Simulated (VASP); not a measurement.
# LiBe (P1) in VASP: further runs

Runs on LiBe. Level: PBE. Tasks: single point.

All numbers are computed with VASP 6.6.1; they aren't measurements. Logs are shortened: lines on timing, memory, paths and dates and some standing lists are left out, and cuts for length are marked.

## 1. The cell of the first run

The typed cell holds 4 atoms: a = 2.296 Å, b = 3.613 Å, c = 5.528 Å, α = 90.00°, β = 94.17°, γ = 90.00°.

## 2. Single point, PBE

Contents of INCAR:

```
PREC     = Accurate       # precision mode
ENCUT    = 750            # plane-wave cutoff, eV
EDIFF    = 1E-6           # SCF threshold, eV
ISMEAR   = 0              # smearing method
SIGMA    = 0.05           # smearing width, eV
LREAL    = False          # projectors in reciprocal space
LASPH    = True           # aspherical terms in the spheres
NELM     = 120            # most SCF steps
ALGO     = Normal         # electronic algorithm
ISIF     = 2              # what is computed and relaxed
LWAVE    = False          # write WAVECAR
LCHARG   = False          # write CHGCAR
GGA      = PE             # functional
NBANDS   = 13             # bands
GGA_COMPAT= False
```

Contents of KPOINTS:

```
Automatic mesh
0
Gamma
  16 10 7
```

Contents of POSCAR:

```
LiBe
1.0
    2.2959861536      0.0000000000      0.0000000000
    0.0000000000      3.6127729800      0.0000000000
   -0.4017425219      0.0000000000      5.5135259934
Be Li
2 2
Direct
    0.2689720000      0.7578760000      0.4242710000
    0.7681370000      0.2360690000      0.5659350000
    0.2778440000      0.7688110000      0.8468290000
    0.7391970000      0.2588130000      0.1610870000
```

Potentials or basis: VASP PAW PBE potentials, release 64 (Be, Li_sv).

Launch:

```bash
> cat potpaw_PBE.64/Be/POTCAR potpaw_PBE.64/Li_sv/POTCAR > POTCAR
> mpirun -np 1 vasp_std > vasp.out
```

OUTCAR:

```text
PREC = Accurate
   ENCUT = 750
   EDIFF = 1E-6
   ISMEAR = 0
   LREAL = False
   LASPH = True
   NELM = 120
   ISIF = 2
   GGA = PE

 ion  position               nearest neighbor table
   1  0.269  0.758  0.424-   2 2.19   2 2.25   2 2.31   3 2.33   2 2.37
   2  0.768  0.236  0.566-   1 2.19   4 2.24   1 2.25   1 2.31   1 2.37
   3  0.278  0.769  0.847-   1 2.33
   4  0.739  0.259  0.161-   2 2.24

  LATTYP: Found a simple monoclinic cell.
 ALAT       =     2.2959861536
 B/A-ratio  =     1.5735168848
 C/A-ratio  =     2.4077423434
 COS(beta)  =    -0.0726722366

  Lattice vectors:

 A1 = (   2.2959861536,   0.0000000000,   0.0000000000)
 A2 = (   0.0000000000,   3.6127729800,   0.0000000000)
 A3 = (  -0.4017425219,   0.0000000000,   5.5135259934)

Analysis of symmetry for initial positions (statically):
=====================================================================
 Subroutine PRICEL returns:
 Original cell was already a primitive cell.

 Routine SETGRP: Setting up the symmetry group for a
 simple monoclinic supercell.

 Subroutine GETGRP returns: Found  1 space group operations
 (whereof  1 operations were pure point group operations)
 out of a pool of  4 trial point group operations.

The static configuration has the point symmetry C_1 .

Analysis of symmetry for dynamics (positions and initial velocities):
=====================================================================
 Subroutine PRICEL returns:
 Original cell was already a primitive cell.

 Routine SETGRP: Setting up the symmetry group for a
 simple monoclinic supercell.

 Subroutine GETGRP returns: Found  1 space group operations
 (whereof  1 operations were pure point group operations)
 out of a pool of  4 trial point group operations.

The dynamic configuration has the point symmetry C_1 .

 Subroutine INISYM returns: Found  1 space group operations
 (whereof  1 operations are pure point group operations),
 and found     1 'primitive' translations

----------------------------------------------------------------------------------------

                                     Primitive cell

  volume of cell :      45.7340

  direct lattice vectors                    reciprocal lattice vectors
     2.295986154  0.000000000  0.000000000     0.435542696  0.000000000  0.031735775
     0.000000000  3.612772980  0.000000000     0.000000000  0.276795693  0.000000000
    -0.401742522  0.000000000  5.513525993     0.000000000  0.000000000  0.181372138

  length of vectors
     2.295986154  3.612772980  5.528143082     0.436697378  0.276795693  0.181372138

  position of ions in fractional coordinates (direct lattice)
     0.268972000  0.757876000  0.424271000
     0.768137000  0.236069000  0.565935000
     0.277844000  0.768811000  0.846829000
     0.739197000  0.258813000  0.161087000

  ion indices of the primitive-cell ions
   primitive index   ion index
                 1           1
                 2           2
                 3           3
                 4           4

----------------------------------------------------------------------------------------

 KPOINTS: Automatic mesh

Automatic generation of k-mesh.
 Grid dimensions read from file:
 generate k-points for:   16   10    7

 Generating k-lattice:

  Cartesian coordinates                     Fractional coordinates (reciprocal lattice)
     0.027221419  0.000000000  0.001983486     0.062500000  0.000000000  0.000000000
     0.000000000  0.027679569  0.000000000     0.000000000  0.100000000  0.000000000
     0.000000000  0.000000000  0.025910305     0.000000000  0.000000000  0.142857143

  Length of vectors
     0.027293586  0.027679569  0.025910305

  Shift w.r.t. Gamma in fractional coordinates (k-lattice)
     0.000000000  0.000000000  0.000000000

 Subroutine IBZKPT returns following result:
 ===========================================

 Found    562 irreducible k-points:

 Following reciprocal coordinates:
            Coordinates               Weight
  0.000000  0.000000  0.000000      1.000000
  0.062500  0.000000  0.000000      2.000000
  0.125000  0.000000  0.000000      2.000000
  0.187500  0.000000 -0.000000      2.000000
  0.250000  0.000000  0.000000      2.000000
  0.312500  0.000000 -0.000000      2.000000
[... 16 lines left out ...]
  0.437500  0.100000 -0.000000      2.000000
 -0.437500  0.100000  0.000000      2.000000
 [... further k-points ...]
   k-points           NKPTS =    562   k-points in BZ     NKDIM =    562   number of bands    NBANDS=     13
   number of dos      NEDOS =    301   number of ions     NIONS =      4
   total plane-waves  NPLWV =  38400
   dimension x,y,z NGX =    24 NGY =   32 NGZ =   50
   dimension x,y,z NGXF=    48 NGYF=   64 NGZF=  100
   ions per type =               2   2
   NGX,Y,Z   is equivalent  to a cutoff of  17.38, 14.73, 15.04 a.u.
   NGXF,Y,Z  is equivalent  to a cutoff of  34.76, 29.45, 30.07 a.u.
 SYSTEM =  unknown system
   PREC   = accura    normal or accurate (medium, high low for compatibility)
   ISTART =      0    job   : 0-new  1-cont  2-samecut
   ICHARG =      2    charge: 1-file 2-atom 10-const
   ISPIN  =      1    spin polarized calculation?
   LNONCOLLINEAR =      F non collinear calculations
   LSORBIT =      F    spin-orbit coupling
   LASPH  =      T    aspherical Exc in radial PAW
   ENCUT  =  750.0 eV  55.12 Ry    7.42 a.u.   5.13  8.07 12.34*2*pi/ulx,y,z
   NELM   =    120;   NELMIN=  2; NELMDL= -5     # of ELM steps
   EDIFF  = 0.1E-05   stopping-criterion for ELM
   LREAL  =      F    real-space projection
[... 7 lines left out ...]
   TEBEG  =    0.0;   TEEND  =   0.0 temperature during run
   PSTRESS=    0.0 pullay stress
   NELECT =      10.0000    total number of electrons
   NUPDOWN=      -1.0000    fix difference up-down
   EMIN   =  10.00;   EMAX   =-10.00  energy-range for DOS
   EFERMI =   0.00;   METHOD = LEGACY
   ISMEAR =     0;   SIGMA  =   0.05  broadening in eV -4-tet -1-fermi 0-gaus
   EFERMI_NEDOS =   21; number of points for ismear=-14 and -15
   IALGO  =     38    algorithm
   IMIX   =      4    mixing-type and parameters
     AMIX     =   0.40;   BMIX     =  1.00
     AMIX_MAG =   1.60;   BMIX_MAG =  1.00
  volume/ion in A,a.u.               =      11.43        77.16
  Fermi-wavevector in a.u.,A,eV,Ry     =   0.986268  1.863777 13.234727  0.972725
  Thomas-Fermi vector in A             =   2.117637
   LORBIT       =      0    0 simple, 1 ext, 2 COOP (PROOUT), +10 PAW based schemes
   GGA     = PE    functional components
   LHFCALC =     F    Hartree Fock is set to
   AEXX    =    0.0000 exact exchange contribution
   IVDW    =     0    specifies the selected vdW correction
   LEPSILON=     F    determine dielectric tensor
   LRPA    =     F    only Hartree local field effects (RPA)
 non-spin polarized calculation
 Gauss-broadening in eV      SIGMA  =   0.05
  energy-cutoff  :      750.00
  volume of cell :       45.73
 maximum number of plane-waves:      2164
 NGX is ok and might be reduce to    24

 number of electron      10.0000001 magnetization

 Free energy of the ion-electron system (eV)
  ---------------------------------------------------
  ext. energy  EPLUGINS =         0.00000000
  ---------------------------------------------------
  free energy    TOTEN  =       -10.67709219 eV

  energy without entropy =      -10.67646669  energy(sigma->0) =      -10.67677944

 E-fermi :   3.0595     XC(G=0):  -8.9208

 val. band max:        3.0566512349   @ k =   0.2500   0.4000   0.0000
 cond. band min:       3.0753030765   @ k =   0.4375   0.2000   0.4286
 fundamental gap:      0.0186518416
 Fermi energy:         3.0595308476

 k-point     1 :       0.0000    0.0000    0.0000
  band No.  band energies     occupation
      1     -43.0416      2.00000
      2     -42.9457      2.00000
      3      -4.3836      2.00000
      4       0.1404      2.00000
      5       1.0266      2.00000
      6       2.3902      2.00000
      7       7.4541      0.00000
      8       8.8697      0.00000
      9       9.2274      0.00000
     10      10.0129      0.00000
     11      13.3798      0.00000
     12      13.7893      0.00000
     13      15.6429      0.00000

 k-point     2 :       0.0625    0.0000    0.0000
  band No.  band energies     occupation
      1     -43.0374      2.00000
      2     -42.9418      2.00000
      3      -4.3031      2.00000
      4       0.2264      2.00000
      5       1.1169      2.00000
      6       2.4979      2.00000
      7       7.4725      0.00000
      8       8.9532      0.00000
      9       9.3513      0.00000
     10      10.1024      0.00000
     11      13.3154      0.00000
     12      13.7330      0.00000
     13      14.2564      0.00000

 k-point     3 :       0.1250    0.0000    0.0000
  band No.  band energies     occupation
      1     -43.0253      2.00000
      2     -42.9305      2.00000
      3      -4.0614      2.00000
      4       0.4818      2.00000
      5       1.3862      2.00000
      6       2.8210      2.00000
      7       7.4751      0.00000
      8       9.2108      0.00000
      9       9.7113      0.00000
     10      10.3652      0.00000
     11      12.4383      0.00000
     12      13.3554      0.00000
     13      13.6132      0.00000
[... 305 lines left out ...]
 k-point    23 :       0.4375    0.1000   -0.0000
  band No.  band energies     occupation
      1     -42.9336      2.00000
      2     -42.8452      2.00000
      3      -0.3909      2.00000
      4       2.0253      2.00000
      5       3.6691      0.00000
      6       4.8141      0.00000
      7       7.2422      0.00000
      8       8.8942      0.00000
      9       9.9557      0.00000
     10      10.2235      0.00000
     11      11.8082      0.00000
     12      12.3777      0.00000
     13      13.6694      0.00000

 k-point    24 :      -0.4375    0.1000    0.0000
  band No.  band energies     occupation
      1     -42.9336      2.00000
      2     -42.8452      2.00000
      3      -0.3909      2.00000
      4       2.0255      2.00000
      5       3.6652      0.00000
      6       4.8190      0.00000
      7       7.2339      0.00000
      8       8.9042      0.00000
      9       9.9078      0.00000
     10      10.2849      0.00000
     11      11.7927      0.00000
     12      12.4161      0.00000
     13      13.6195      0.00000

 [... further k-points ...]

------------------------ aborting loop because EDIFF is reached ----------------------------------------

  FORCE on cell =-STRESS in cart. coord.  units (eV):
  Direction    XX          YY          ZZ          XY          YZ          ZX
  --------------------------------------------------------------------------------------
  -------------------------------------------------------------------------------------
  Total       -0.2247832      0.1401624      0.4055083      0.0388567      0.0566921      0.0618816
  in kB       -7.8747187      4.9102392     14.2059719      1.3612475      1.9860652      2.1678682
  external PRESSURE =       3.7471641 kB  Pullay stress =       0.0000000 kB

 VOLUME and BASIS-vectors are now :
 -----------------------------------------------------------------------------
  energy-cutoff  :      750.00
  volume of cell :       45.73
      direct lattice vectors                 reciprocal lattice vectors
     2.295986154  0.000000000  0.000000000     0.435542696  0.000000000  0.031735775
     0.000000000  3.612772980  0.000000000     0.000000000  0.276795693  0.000000000
    -0.401742522  0.000000000  5.513525993     0.000000000  0.000000000  0.181372138

 POSITION                                       TOTAL-FORCE (eV/Angst)
 -----------------------------------------------------------------------------------
      0.44711      2.73803      2.33923        -0.130795     -0.316431     -0.004241
      1.53627      0.85286      3.12030         0.109641      0.508649      0.251093
      0.29772      2.77754      4.66901        -0.018434     -0.228502     -0.087174
      1.63247      0.93503      0.88816         0.039589      0.036284     -0.159678
 -----------------------------------------------------------------------------------
    total drift:                                0.000110      0.000123     -0.000035

  FREE ENERGIE OF THE ION-ELECTRON SYSTEM (eV)
  ---------------------------------------------------
  free  energy   TOTEN  =       -10.6770921861 eV

  energy  without entropy=      -10.6764666870  energy(sigma->0) =      -10.67677944
```

Wall time 11 min (1 thread of AMD EPYC 7R43 (Zen 3), shared host); peak memory 0.53 GiB.

Results:

| Item | Value |
| --- | --- |
| Free energy | -10.6771 eV |
| Pressure | 0.4 GPa |
| Largest force | 0.578 eV/Å |
| Band gap on the k mesh | zero (bands 5 and 6 overlap by 5.16 eV) |

Forces on the atoms (eV/Å):
```
Be  -0.131 -0.316 -0.004
Be   0.110  0.509  0.251
Li  -0.018 -0.229 -0.087
Li   0.040  0.036 -0.160
```

## 3. Single point, PBE

Contents of INCAR:

```
SYSTEM = LiBe
ALGO = Normal
EDIFF = 1E-6
ENCUT = 750
GGA = PE
GGA_COMPAT = .FALSE.
ISIF = 2
ISMEAR = 0
LASPH = .TRUE.
LCHARG = .TRUE.
LELF = .TRUE.
LREAL = .FALSE.
LVHAR = .TRUE.
LWAVE = .FALSE.
NBANDS = 13
NELM = 120
PREC = Accurate
SIGMA = 0.05
```

Contents of KPOINTS:

```
k-points
0
G
  19 12 8
  0 0 0
```

POSCAR is that of step 2.

Potentials or basis: VASP PAW PBE potentials, release 64 (Be, Li_sv).

Launch:

```bash
> cat potpaw_PBE.64/Be/POTCAR potpaw_PBE.64/Li_sv/POTCAR > POTCAR
> mpirun -np 1 vasp_std > vasp.out
```

It took 20 min on 1 thread of AMD EPYC 7R43 (Zen 3), shared host; peak memory 0.77 GiB.

It converged, with:

| Quantity | Value |
| --- | --- |
| Free energy | -10.6770 eV |
| Pressure | 0.4 GPa |
| Largest force | 0.592 eV/Å |
| Band gap on the k mesh | zero (bands 5 and 6 overlap by 5.10 eV) |

Forces on the atoms (eV/Å):
```
Be  -0.131 -0.306 -0.053
Be   0.108  0.496  0.305
Li  -0.018 -0.226 -0.060
Li   0.040  0.036 -0.192
```

Stress tensor (GPa, compression positive):
```
-0.27  0.17  0.23
 0.17 -0.13  0.15
 0.23  0.15  1.58
```

Levels at points of the mesh, in eV from the Fermi level:
```
           k point  band 3  band 4  band 5  band 6  band 7  band 8
(0.00, 0.00, 0.00)   -7.52   -2.98   -2.07   -0.74    4.32    5.77
(0.00, 0.50, 0.00)   -5.55   -5.33   -1.96   -1.85    2.28    2.47
(0.00, 0.00, 0.50)   -7.42   -4.23   -0.57    0.93    2.54    3.57
(0.00, 0.50, 0.50)   -5.49   -5.25   -2.38   -2.27    3.81    4.19
```
